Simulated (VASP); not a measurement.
# Cu (P6_3/mmc) in VASP: notebook

Cu is run at these levels: PBEsol; tasks: single point.

Program: VASP 6.6.1. These are calculated values, not measurements. Logs are shortened: lines on timing, memory, paths and dates and some standing lists are left out, and cuts for length are marked.

## Step 1: The cell of the first run

Symmetry: P6_3/mmc, No. 194, hexagonal system. Conventional cell: a = 2.534 Å, b = 2.534 Å, c = 4.277 Å, α = 90.00°, β = 90.00°, γ = 120.00°. Cu (site symmetry -6m2) has 12 Cu at 2.53 to 2.59 Å within 3.3 Å.

This isn't the form of Cu at room conditions, which is fcc.

## Step 2: Single point, PBEsol (strain +0.000 along x and y, +0.040 along z)

INCAR reads:

```
SYSTEM = Cu
PREC = Accurate
ENCUT = 520
EDIFF = 1E-7
ISMEAR = 0
SIGMA = 0.15
LREAL = .False.
LASPH = .True.
NELM = 60
ALGO = Fast
ISIF = 2
LWAVE = .False.
LCHARG = .False.
GGA = PS
NBANDS = 18
```

KPOINTS reads:

```
Automatic mesh
0
Gamma
  24 24 12
  0 0 0
```

POSCAR reads:

```
Cu
1.0
    2.5340966698      0.0000000000      0.0000000000
   -1.2670483349      2.1945920917      0.0000000000
    0.0000000000      0.0000000000      4.2770738400
Cu
2
Direct
    0.3333333333      0.6666666667      0.2500000000
    0.6666666667      0.3333333333      0.7500000000
```

Potentials or basis: VASP PAW PBE potentials, release 64 (Cu).

Run with:

```sh
cat potpaw_PBE.64/Cu/POTCAR > POTCAR
mpirun -np 1 vasp_std > vasp.out
```

OUTCAR:

```text
SYSTEM = Cu
   PREC = Accurate
   ENCUT = 520
   EDIFF = 1E-7
   ISMEAR = 0
   LREAL = .False.
   LASPH = .True.
   NELM = 60
   ISIF = 2
   GGA = PS

 ion  position               nearest neighbor table
   1  0.333  0.667  0.250-   2 2.59   2 2.59   2 2.59   2 2.59   2 2.59   2 2.59
   2  0.667  0.333  0.750-   1 2.59   1 2.59   1 2.59   1 2.59   1 2.59   1 2.59

  LATTYP: Found a hexagonal cell.
 ALAT       =     2.5340966698
 C/A-ratio  =     1.6878100551

  Lattice vectors:

 A1 = (   2.5340966698,   0.0000000000,   0.0000000000)
 A2 = (  -1.2670483349,   2.1945920917,   0.0000000000)
 A3 = (   0.0000000000,   0.0000000000,   4.2770738400)

Analysis of symmetry for initial positions (statically):
=====================================================================
 Subroutine PRICEL returns:
 Original cell was already a primitive cell.

 Routine SETGRP: Setting up the symmetry group for a
 hexagonal supercell.

 Subroutine GETGRP returns: Found 24 space group operations
 (whereof 12 operations were pure point group operations)
 out of a pool of 24 trial point group operations.

The static configuration has the point symmetry D_3d.
 The point group associated with its full space group is D_6h.

Analysis of symmetry for dynamics (positions and initial velocities):
=====================================================================
 Subroutine PRICEL returns:
 Original cell was already a primitive cell.

 Routine SETGRP: Setting up the symmetry group for a
 hexagonal supercell.

 Subroutine GETGRP returns: Found 24 space group operations
 (whereof 12 operations were pure point group operations)
 out of a pool of 24 trial point group operations.

The dynamic configuration has the point symmetry D_3d.
 The point group associated with its full space group is D_6h.

 Subroutine INISYM returns: Found 24 space group operations
 (whereof 12 operations are pure point group operations),
 and found     1 'primitive' translations

----------------------------------------------------------------------------------------

                                     Primitive cell

  volume of cell :      23.7861

  direct lattice vectors                    reciprocal lattice vectors
     2.534096670  0.000000000  0.000000000     0.394617937  0.227832772  0.000000000
    -1.267048335  2.194592092  0.000000000     0.000000000  0.455665544  0.000000000
     0.000000000  0.000000000  4.277073840     0.000000000  0.000000000  0.233804708

  length of vectors
[... 82 lines left out ...]
   EDIFF  = 0.1E-06   stopping-criterion for ELM
   LREAL  =      F    real-space projection
   EDIFFG = 0.1E-05   stopping-criterion for IOM
   NSW    =      0    number of steps for IOM
   IBRION =     -1    ionic relax: 0-MD 1-quasi-New 2-CG
   NFREE  =      0    steps in history (QN), initial steepest desc. (CG)
   ISIF   =      2    stress and relaxation
   ISYM   =      2    0-nonsym 1-usesym 2-fastsym
   POTIM  = 0.5000    time-step for ionic-motion
   TEBEG  =    0.0;   TEEND  =   0.0 temperature during run
   PSTRESS=    0.0 pullay stress
   NELECT =      22.0000    total number of electrons
   NUPDOWN=      -1.0000    fix difference up-down
   EMIN   =  10.00;   EMAX   =-10.00  energy-range for DOS
   EFERMI =   0.00;   METHOD = LEGACY
   ISMEAR =     0;   SIGMA  =   0.15  broadening in eV -4-tet -1-fermi 0-gaus
   EFERMI_NEDOS =   21; number of points for ismear=-14 and -15
   IALGO  =     68    algorithm
   IMIX   =      4    mixing-type and parameters
     AMIX     =   0.40;   BMIX     =  1.00
     AMIX_MAG =   1.60;   BMIX_MAG =  1.00
  volume/ion in A,a.u.               =      11.89        80.26
  Fermi-wavevector in a.u.,A,eV,Ry     =   1.595051  3.014209 34.615760  2.544187
  Thomas-Fermi vector in A             =   2.693030
   LORBIT       =      0    0 simple, 1 ext, 2 COOP (PROOUT), +10 PAW based schemes
   GGA     = PS    functional components
   LHFCALC =     F    Hartree Fock is set to
   AEXX    =    0.0000 exact exchange contribution
   IVDW    =     0    specifies the selected vdW correction
   LEPSILON=     F    determine dielectric tensor
   LRPA    =     F    only Hartree local field effects (RPA)
 non-spin polarized calculation
 RMM-DIIS sequential band-by-band and
 Gauss-broadening in eV      SIGMA  =   0.15
  energy-cutoff  :      520.00
  volume of cell :       23.79
 maximum number of plane-waves:       652
 NGX is ok and might be reduce to    20

 number of electron      21.9999995 magnetization

 Free energy of the ion-electron system (eV)
  ---------------------------------------------------
  ext. energy  EPLUGINS =         0.00000000
  ---------------------------------------------------
  free energy    TOTEN  =        -8.57556725 eV

  energy without entropy =       -8.56772318  energy(sigma->0) =       -8.57164521

 E-fermi :   7.2972     XC(G=0): -12.8659

 val. band max:        7.2923842434   @ k =   0.2500   0.2500   0.2500
 cond. band min:       7.2979009489   @ k =   0.4583   0.0417   0.0000
 fundamental gap:      0.0055167055
 Fermi energy:         7.2971780974

 k-point     1 :       0.0000    0.0000    0.0000
  band No.  band energies     occupation
      1      -2.0210      2.00000
      2       2.1829      2.00000
      3       4.1937      2.00000
      4       4.3653      2.00000
      5       4.3653      2.00000
      6       4.5464      2.00000
[... 481 lines left out ...]
      5       4.3405      2.00000
      6       4.3807      2.00000
[... 10 lines left out ...]
     17      20.3335      0.00000
     18      27.1888      0.00000

 [... further k-points ...]

------------------------ aborting loop because EDIFF is reached ----------------------------------------

  FORCE on cell =-STRESS in cart. coord.  units (eV):
  Direction    XX          YY          ZZ          XY          YZ          ZX
  --------------------------------------------------------------------------------------
  -------------------------------------------------------------------------------------
  Total       -0.7050098     -0.7050098     -1.4226486      0.0000000      0.0000000     -0.0000000
  in kB      -47.4877947    -47.4877947    -95.8262469      0.0000000      0.0000000     -0.0000000
  external PRESSURE =     -63.6006121 kB  Pullay stress =       0.0000000 kB

 VOLUME and BASIS-vectors are now :
 -----------------------------------------------------------------------------
  energy-cutoff  :      520.00
  volume of cell :       23.79
      direct lattice vectors                 reciprocal lattice vectors
     2.534096670  0.000000000  0.000000000     0.394617937  0.227832772  0.000000000
    -1.267048335  2.194592092  0.000000000     0.000000000  0.455665544  0.000000000
     0.000000000  0.000000000  4.277073840     0.000000000  0.000000000  0.233804708

 POSITION                                       TOTAL-FORCE (eV/Angst)
 -----------------------------------------------------------------------------------
     -0.00000      1.46306      1.06927         0.000000      0.000000      0.000000
      1.26705      0.73153      3.20781        -0.000000      0.000000      0.000000
 -----------------------------------------------------------------------------------
    total drift:                                0.000000     -0.000000      0.000000

  FREE ENERGIE OF THE ION-ELECTRON SYSTEM (eV)
  ---------------------------------------------------
  free  energy   TOTEN  =        -8.5755672478 eV

  energy  without entropy=       -8.5677231792  energy(sigma->0) =       -8.57164521
```

stdout:

```text
POSCAR found type information on POSCAR Cu
 POSCAR found :  1 types and       2 ions
 scaLAPACK will be used
 -----------------------------------------------------------------------------
[... 29 lines left out ...]
 num prob  num prob  num prob  num prob  num prob  num prob  num prob  num prob  num prob  num prob WARNING in EDDRMM: call to ZHEGV failed, returncode =   6  3     17
 num prob  num prob WARNING in EDDRMM: call to ZHEGV failed, returncode =   6  3     18
 num prob  num prob  num prob WARNING in EDDRMM: call to ZHEGV failed, returncode =   6  3     17
 num prob  num prob WARNING in EDDRMM: call to ZHEGV failed, returncode =   6  3     17
 num prob  num prob  num prob  num prob RMM:  15    -0.857556724784E+01    0.83534E-07   -0.29920E-07 12055   0.509E-03
```

Run time: 5.3 min. Hardware: 1 thread of Intel Xeon 8259CL, shared host; peak memory 0.22 GiB.

Results:

```yaml
Free_energy: -8.5756 eV
Pressure: -6.4 GPa
Band_gap_on_the_k_mesh: zero (bands 11 and 12 overlap by 6.11 eV)
```

Stress tensor (GPa, compression positive):
```
-4.75  0.00  0.00
 0.00 -4.75  0.00
 0.00  0.00 -9.58
```

Caveat: the cell differs from its parent crystal (strain +0.000 along x and y, +0.040 along z); the cell stands under tension; the PAW data sets were made with another functional, which shifts forces and pressure a little.

## Step 3: Single point, PBEsol (strain +0.080 along x and y, -0.080 along z)

INCAR reads:

```
PREC = Accurate
ENCUT = 520
EDIFF = 1E-7
ISMEAR = 0
SIGMA = 0.15
LREAL = False
LASPH = True
NELM = 60
ALGO = Fast
ISIF = 2
LWAVE = False
LCHARG = False
GGA = PS
NBANDS = 18
```

KPOINTS reads:

```
regular mesh
0
Gamma
  24 24 12
```

POSCAR reads:

```
Cu
1.0
    2.7368244034      0.0000000000      0.0000000000
   -1.3684122017      2.3701594590      0.0000000000
    0.0000000000      0.0000000000      3.7835653200
Cu
2
Direct
    0.3333333333      0.6666666667      0.2500000000
    0.6666666667      0.3333333333      0.7500000000
```

Potentials or basis: VASP PAW PBE potentials, release 64 (Cu).

Run with:

```sh
cat potpaw_PBE.64/Cu/POTCAR > POTCAR
mpirun -np 1 vasp_std > vasp.out
```

Wall time 6.6 min (1 thread of Intel Xeon 8259CL, shared host); peak memory 0.23 GiB.

It converged, with:

- Free energy: -8.3624 eV
- Pressure: -6.7 GPa
- Band gap on the k mesh: zero (bands 11 and 12 overlap by 5.01 eV)

Stress tensor (GPa, compression positive):
```
-12.89   0.00   0.00
  0.00 -12.89   0.00
  0.00   0.00   5.62
```

Levels at points of the mesh, in eV from the Fermi level:
| k point | band 7 | band 8 | band 9 | band 10 | band 11 | band 12 | band 13 | band 14 | band 15 | band 16 |
| --- | --- | --- | --- | --- | --- | --- | --- | --- | --- | --- |
| (0.00, 0.00, 0.00) | -2.56 | -2.56 | -2.37 | -1.63 | -1.63 | 0.84 | 6.05 | 17.74 | 17.74 | 18.90 |
| (0.50, 0.00, 0.00) | -2.25 | -1.87 | -1.64 | -1.34 | -0.39 | 0.81 | 8.50 | 9.54 | 10.32 | 11.46 |
| (0.00, 0.00, 0.50) | -2.78 | -2.78 | -1.79 | -1.79 | -1.79 | -1.79 | 16.67 | 16.67 | 19.73 | 19.73 |
| (0.50, 0.00, 0.50) | -1.91 | -1.91 | -1.70 | -1.70 | 0.36 | 0.36 | 4.36 | 4.36 | 14.10 | 14.10 |

Caveat: the cell differs from its parent crystal (strain +0.080 along x and y, -0.080 along z); the stress differs along the axes, from -13 to 6 GPa; the PAW data sets were made with another functional, which shifts forces and pressure a little.

The gap in the log of VASP goes by the Fermi energy; the results here count the filled bands.